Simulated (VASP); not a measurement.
# Ge3Pd (Amm2) in VASP: relaxation of the atoms with PBE

Aim: the relaxation of the atoms of Ge3Pd with PBE.

Everything below comes from runs of VASP 6.6.1. Logs are shortened: lines on timing, memory, paths and dates and some standing lists are left out, and cuts for length are marked.

**1. The cell of the first run**

The structure is orthorhombic, space group Amm2 (No. 38). The conventional cell has a = 4.142 Å, b = 5.858 Å, c = 5.858 Å, α = 90.00°, β = 90.00°, γ = 90.00°. Ge (site symmetry m) has 8 Ge at 2.91 to 2.95 Å and 4 Pd at 2.93 Å within 3.8 Å. Ge (site symmetry mm2) has 4 Pd at 2.89 to 2.97 Å and 8 Ge at 2.91 to 2.95 Å within 3.8 Å. Pd (site symmetry mm2) has 12 Ge at 2.89 to 2.97 Å within 3.8 Å.

**2. Relaxation of the atoms, PBE**

INCAR reads:

```
PREC     = Accurate       # precision mode
ENCUT    = 520            # plane-wave cutoff, eV
EDIFF    = 1E-7           # SCF threshold, eV
ISMEAR   = 0              # smearing method
SIGMA    = 0.05           # smearing width, eV
LREAL    = False          # projectors in reciprocal space
LASPH    = True           # aspherical terms in the spheres
NELM     = 80             # most SCF steps
ALGO     = Normal         # electronic algorithm
ISIF     = 2              # what is computed and relaxed
LWAVE    = False          # write WAVECAR
LCHARG   = False          # write CHGCAR
GGA      = PE             # functional
IBRION   = 2              # ionic algorithm
NSW      = 60             # ionic steps
EDIFFG   = -0.01          # ionic threshold
```

KPOINTS reads:

```
Automatic mesh
0
Gamma
  5 5 5
```

POSCAR reads:

```
Ge3Pd
1.0
    4.1420230000      0.0000000000      0.0000000000
    0.0000000000      4.1420230000      0.0000000000
    0.0000000000      0.0000000000      4.1420230000
Ge Pd
3 1
Direct
    0.0000000000      0.5000000000      0.5000000000
    0.5000000000      0.0000000000      0.5000000000
    0.5072430000      0.5072430000      0.0000000000
    0.0000000000      0.0000000000      0.0000000000
```

Potentials or basis: VASP PAW PBE potentials, release 64 (Ge_d, Pd).

On the command line:

```sh
cat potpaw_PBE.64/Ge_d/POTCAR potpaw_PBE.64/Pd/POTCAR > POTCAR
mpirun -np 1 vasp_std > vasp.out
```

OUTCAR:

```text
PREC = Accurate
   ENCUT = 520
   EDIFF = 1E-7
   ISMEAR = 0
   LREAL = False
   LASPH = True
   NELM = 80
   ISIF = 2
   GGA = PE
   IBRION = 2
   NSW = 60
   EDIFFG = -0.01

 ion  position               nearest neighbor table
   1  0.000  0.500  0.500-   3 2.91   3 2.91   4 2.93   4 2.93   4 2.93   4 2.93
   2  0.500  0.000  0.500-   3 2.91   3 2.91   4 2.93   4 2.93   4 2.93   4 2.93
   3  0.507  0.507  0.000-   4 2.89   2 2.91   1 2.91   1 2.91   2 2.91   4 2.93   4 2.93   4 2.97

   4  0.000  0.000  0.000-   3 2.89   2 2.93   1 2.93   1 2.93   2 2.93   1 2.93   1 2.93   2 2.93
                             2 2.93   3 2.93   3 2.93   3 2.97

  LATTYP: Found a simple cubic cell.
 ALAT       =     4.1420230000

  Lattice vectors:

 A1 = (   4.1420230000,   0.0000000000,   0.0000000000)
 A2 = (   0.0000000000,   4.1420230000,   0.0000000000)
 A3 = (   0.0000000000,   0.0000000000,   4.1420230000)

Analysis of symmetry for initial positions (statically):
=====================================================================
 Subroutine PRICEL returns:
 Original cell was already a primitive cell.

 Routine SETGRP: Setting up the symmetry group for a
 simple cubic supercell.

 Subroutine GETGRP returns: Found  4 space group operations
 (whereof  4 operations were pure point group operations)
 out of a pool of 48 trial point group operations.

The static configuration has the point symmetry C_2v.

Analysis of symmetry for dynamics (positions and initial velocities):
=====================================================================
 Subroutine PRICEL returns:
 Original cell was already a primitive cell.

 Routine SETGRP: Setting up the symmetry group for a
 simple cubic supercell.

 Subroutine GETGRP returns: Found  4 space group operations
 (whereof  4 operations were pure point group operations)
 out of a pool of 48 trial point group operations.

The dynamic configuration has the point symmetry C_2v.

 Subroutine INISYM returns: Found  4 space group operations
 (whereof  4 operations are pure point group operations),
 and found     1 'primitive' translations

----------------------------------------------------------------------------------------

                                     Primitive cell

  volume of cell :      71.0620

  direct lattice vectors                    reciprocal lattice vectors
     4.142023000  0.000000000  0.000000000     0.241427921  0.000000000  0.000000000
     0.000000000  4.142023000  0.000000000     0.000000000  0.241427921  0.000000000
     0.000000000  0.000000000  4.142023000     0.000000000  0.000000000  0.241427921

  length of vectors
     4.142023000  4.142023000  4.142023000     0.241427921  0.241427921  0.241427921

  position of ions in fractional coordinates (direct lattice)
     0.000000000  0.500000000  0.500000000
     0.500000000  0.000000000  0.500000000
     0.507243000  0.507243000  0.000000000
     0.000000000  0.000000000  0.000000000

  ion indices of the primitive-cell ions
   primitive index   ion index
                 1           1
                 2           2
                 3           3
                 4           4

----------------------------------------------------------------------------------------

 KPOINTS: Automatic mesh

Automatic generation of k-mesh.
 Grid dimensions read from file:
 generate k-points for:    5    5    5

 Generating k-lattice:

  Cartesian coordinates                     Fractional coordinates (reciprocal lattice)
     0.048285584  0.000000000  0.000000000     0.200000000  0.000000000  0.000000000
     0.000000000  0.048285584  0.000000000     0.000000000  0.200000000  0.000000000
     0.000000000  0.000000000  0.048285584     0.000000000  0.000000000  0.200000000

  Length of vectors
     0.048285584  0.048285584  0.048285584

  Shift w.r.t. Gamma in fractional coordinates (k-lattice)
     0.000000000  0.000000000  0.000000000

 Subroutine IBZKPT returns following result:
 ===========================================

 Found     27 irreducible k-points:

 Following reciprocal coordinates:
            Coordinates               Weight
  0.000000  0.000000  0.000000      1.000000
  0.200000  0.000000  0.000000      4.000000
  0.000000  0.000000  0.200000      2.000000
  0.400000  0.000000  0.000000      4.000000
  0.000000  0.000000  0.400000      2.000000
  0.200000  0.200000  0.000000      2.000000
[... 16 lines left out ...]
  0.200000  0.400000  0.400000      8.000000
 -0.400000  0.400000  0.200000      4.000000
 [... further k-points ...]
   k-points           NKPTS =     27   k-points in BZ     NKDIM =     27   number of bands    NBANDS=     31
   number of dos      NEDOS =    301   number of ions     NIONS =      4
   total plane-waves  NPLWV =  32768
   dimension x,y,z NGX =    32 NGY =   32 NGZ =   32
   dimension x,y,z NGXF=    64 NGYF=   64 NGZF=   64
   ions per type =               3   1
   NGX,Y,Z   is equivalent  to a cutoff of  12.84, 12.84, 12.84 a.u.
   NGXF,Y,Z  is equivalent  to a cutoff of  25.69, 25.69, 25.69 a.u.
 SYSTEM =  unknown system
   PREC   = accura    normal or accurate (medium, high low for compatibility)
   ISTART =      0    job   : 0-new  1-cont  2-samecut
   ICHARG =      2    charge: 1-file 2-atom 10-const
   ISPIN  =      1    spin polarized calculation?
   LNONCOLLINEAR =      F non collinear calculations
   LSORBIT =      F    spin-orbit coupling
   LASPH  =      T    aspherical Exc in radial PAW
   ENCUT  =  520.0 eV  38.22 Ry    6.18 a.u.   7.70  7.70  7.70*2*pi/ulx,y,z
   NELM   =     80;   NELMIN=  2; NELMDL= -5     # of ELM steps
   EDIFF  = 0.1E-06   stopping-criterion for ELM
   LREAL  =      F    real-space projection
   EDIFFG = -.1E-01   stopping-criterion for IOM
   NSW    =     60    number of steps for IOM
   IBRION =      2    ionic relax: 0-MD 1-quasi-New 2-CG
   NFREE  =      1    steps in history (QN), initial steepest desc. (CG)
   ISIF   =      2    stress and relaxation
   ISYM   =      2    0-nonsym 1-usesym 2-fastsym
   POTIM  = 0.5000    time-step for ionic-motion
   TEBEG  =    0.0;   TEEND  =   0.0 temperature during run
   PSTRESS=    0.0 pullay stress
   NELECT =      52.0000    total number of electrons
   NUPDOWN=      -1.0000    fix difference up-down
   EMIN   =  10.00;   EMAX   =-10.00  energy-range for DOS
   EFERMI =   0.00;   METHOD = LEGACY
   ISMEAR =     0;   SIGMA  =   0.05  broadening in eV -4-tet -1-fermi 0-gaus
   EFERMI_NEDOS =   21; number of points for ismear=-14 and -15
   IALGO  =     38    algorithm
   IMIX   =      4    mixing-type and parameters
     AMIX     =   0.40;   BMIX     =  1.00
     AMIX_MAG =   1.60;   BMIX_MAG =  1.00
  volume/ion in A,a.u.               =      17.77       119.89
  Fermi-wavevector in a.u.,A,eV,Ry     =   1.475243  2.787804 29.610913  2.176341
  Thomas-Fermi vector in A             =   2.589916
   LORBIT       =      0    0 simple, 1 ext, 2 COOP (PROOUT), +10 PAW based schemes
   GGA     = PE    functional components
   LHFCALC =     F    Hartree Fock is set to
   AEXX    =    0.0000 exact exchange contribution
   IVDW    =     0    specifies the selected vdW correction
   LEPSILON=     F    determine dielectric tensor
   LRPA    =     F    only Hartree local field effects (RPA)
 conjugate gradient relaxation of ions
 non-spin polarized calculation
 Gauss-broadening in eV      SIGMA  =   0.05
  energy-cutoff  :      520.00
  volume of cell :       71.06
 maximum number of plane-waves:      1935
   NGX = 15   NGY = 15   NGZ = 15

--------------------------------------- Ionic step        1  -------------------------------------------

 number of electron      52.0000034 magnetization

 Free energy of the ion-electron system (eV)
  ---------------------------------------------------
  ext. energy  EPLUGINS =         0.00000000
  ---------------------------------------------------
  free energy    TOTEN  =       -18.50379181 eV

  energy without entropy =      -18.50171048  energy(sigma->0) =      -18.50275114

------------------------ aborting loop because EDIFF is reached ----------------------------------------

  FORCE on cell =-STRESS in cart. coord.  units (eV):
  Direction    XX          YY          ZZ          XY          YZ          ZX
  --------------------------------------------------------------------------------------
  -------------------------------------------------------------------------------------
  Total       -0.1183575     -0.1183575     -0.1162801      0.0061728      0.0000000      0.0000000
  in kB       -2.6685096     -2.6685096     -2.6216730      0.1391721      0.0000000      0.0000000
  external PRESSURE =      -2.6528974 kB  Pullay stress =       0.0000000 kB
[... 95 lines left out ...]
  FREE ENERGIE OF THE ION-ELECTRON SYSTEM (eV)
  ---------------------------------------------------
  free  energy   TOTEN  =       -18.5047677829 eV

  energy  without entropy=      -18.5026860567  energy(sigma->0) =      -18.50372692

[... ionic steps 4 to 34 ...]

--------------------------------------- Ionic step       35  -------------------------------------------

 number of electron      52.0000030 magnetization

------------------------ aborting loop because EDIFF is reached ----------------------------------------

  FORCE on cell =-STRESS in cart. coord.  units (eV):
  Direction    XX          YY          ZZ          XY          YZ          ZX
  --------------------------------------------------------------------------------------
  -------------------------------------------------------------------------------------
  Total        0.8078081      0.8078081      1.5462568     -0.1365095      0.0000000      0.0000000
  in kB       18.2129913     18.2129913     34.8621909     -3.0777683      0.0000000      0.0000000
  external PRESSURE =      23.7627245 kB  Pullay stress =       0.0000000 kB
[... 61 lines left out ...]
  energy  without entropy=      -18.5443039553  energy(sigma->0) =      -18.54568871

--------------------------------------- Ionic step       37  -------------------------------------------

 number of electron      52.0000035 magnetization

 Free energy of the ion-electron system (eV)
  ---------------------------------------------------
  ext. energy  EPLUGINS =         0.00000000
  ---------------------------------------------------
  free energy    TOTEN  =       -18.54713564 eV

  energy without entropy =      -18.54436498  energy(sigma->0) =      -18.54575031

 E-fermi :   7.3778     XC(G=0): -11.6693

 val. band max:        7.3716572418   @ k =  -0.4000   0.2000   0.4000
 cond. band min:       7.3882152651   @ k =   0.4000   0.0000   0.0000
 fundamental gap:      0.0165580233
 Fermi energy:         7.3777777020

 k-point     1 :       0.0000    0.0000    0.0000
  band No.  band energies     occupation
      1     -17.2310      2.00000
      2     -17.2213      2.00000
      3     -17.2187      2.00000
      4     -17.2093      2.00000
      5     -17.1656      2.00000
      6     -17.1413      2.00000
[... 805 lines left out ...]
     30      12.4715      0.00000
     31      12.8018      0.00000

 [... further k-points ...]

------------------------ aborting loop because EDIFF is reached ----------------------------------------

  FORCE on cell =-STRESS in cart. coord.  units (eV):
  Direction    XX          YY          ZZ          XY          YZ          ZX
  --------------------------------------------------------------------------------------
  -------------------------------------------------------------------------------------
  Total        0.7779186      0.7779186      1.4894796     -0.1240306      0.0000000      0.0000000
  in kB       17.5390961     17.5390961     33.5820815     -2.7964176      0.0000000      0.0000000
  external PRESSURE =      22.8867579 kB  Pullay stress =       0.0000000 kB
[... 19 lines left out ...]
  FREE ENERGIE OF THE ION-ELECTRON SYSTEM (eV)
  ---------------------------------------------------
  free  energy   TOTEN  =       -18.5471356424 eV

  energy  without entropy=      -18.5443649848  energy(sigma->0) =      -18.54575031

 reached required accuracy - stopping structural energy minimisation
```

Run time: 17 min. Hardware: 1 thread of Intel Xeon Platinum 8259CL at 2.50GHz (Skylake/Cascade Lake), shared host; peak memory 0.21 GiB.

Results:

* Free energy: -18.5471 eV
* Energy gained by relaxing: 10.8 meV/atom
* Ionic steps: 37
* Pressure after relaxing: 2.3 GPa
* Largest force after relaxing: 0.010 eV/Å
* Band gap on the k mesh: zero (bands 26 and 27 overlap by 1.57 eV)

Forces on the atoms (eV/Å):
```
Ge  -0.010  0.000  0.000
Ge   0.000 -0.010  0.000
Ge   0.005  0.005  0.000
Pd   0.004  0.004  0.000
```

The path:
| step | energy change (eV) | largest force (eV/Å) | pressure (GPa) |
| --- | --- | --- | --- |
| 1 | 0.0000 | 0.0557 | -0.27 |
| 2 | -0.0004 | 0.0455 | -0.27 |
| 3 | -0.0010 | 0.0147 | -0.26 |
| 4 | -0.0010 | 0.0122 | -0.26 |
| 5 | -0.0010 | 0.0115 | -0.26 |
| 6 | -0.0011 | 0.0103 | -0.28 |
| 7 | -0.0013 | 0.0134 | -0.31 |
| 8 | -0.0015 | 0.0194 | -0.25 |
| 9 | -0.0016 | 0.0227 | -0.26 |
| 10 | -0.0019 | 0.0322 | -0.23 |
| 11 | -0.0031 | 0.0516 | -0.18 |
| 12 | -0.0068 | 0.0837 | -0.02 |
| 13 | -0.0168 | 0.1019 | 0.57 |
| 14 | -0.0263 | 0.2794 | 2.57 |
| 15 | -0.0266 | 0.1805 | 1.46 |
| 16 | -0.0283 | 0.2169 | 1.92 |
| 17 | -0.0283 | 0.2235 | 2.00 |
| 18 | -0.0283 | 0.2240 | 2.01 |
| 19 | -0.0283 | 0.2250 | 2.02 |
| 20 | -0.0284 | 0.2271 | 2.04 |
| 21 | -0.0284 | 0.2316 | 2.11 |
| 22 | -0.0284 | 0.2310 | 2.11 |
| 23 | -0.0286 | 0.2298 | 2.10 |
| 24 | -0.0288 | 0.2276 | 2.11 |
| 25 | -0.0294 | 0.2233 | 2.10 |
| 26 | -0.0304 | 0.2151 | 2.10 |
| 27 | -0.0323 | 0.1999 | 2.08 |
| 28 | -0.0358 | 0.1714 | 2.06 |
| 29 | -0.0410 | 0.0926 | 2.16 |
| 30 | -0.0403 | 0.1196 | 2.47 |
| 31 | -0.0426 | 0.0612 | 2.28 |
| 32 | -0.0426 | 0.0645 | 2.28 |
| 33 | -0.0429 | 0.0514 | 2.30 |
| 34 | -0.0432 | 0.0134 | 2.36 |
| 35 | -0.0432 | 0.0156 | 2.38 |
| 36 | -0.0433 | 0.0137 | 2.36 |
| 37 | -0.0433 | 0.0095 | 2.29 |

Final structure:
```
Ge Pd
1.0
     4.14202    0.00000    0.00000
     0.00000    4.14202    0.00000
     0.00000    0.00000    4.14202
Ge Pd
3 1
Direct
  0.04508 0.53240 0.50000
  0.53240 0.04508 0.50000
  0.49468 0.49468 0.00000
  0.93510 0.93510 0.00000
```
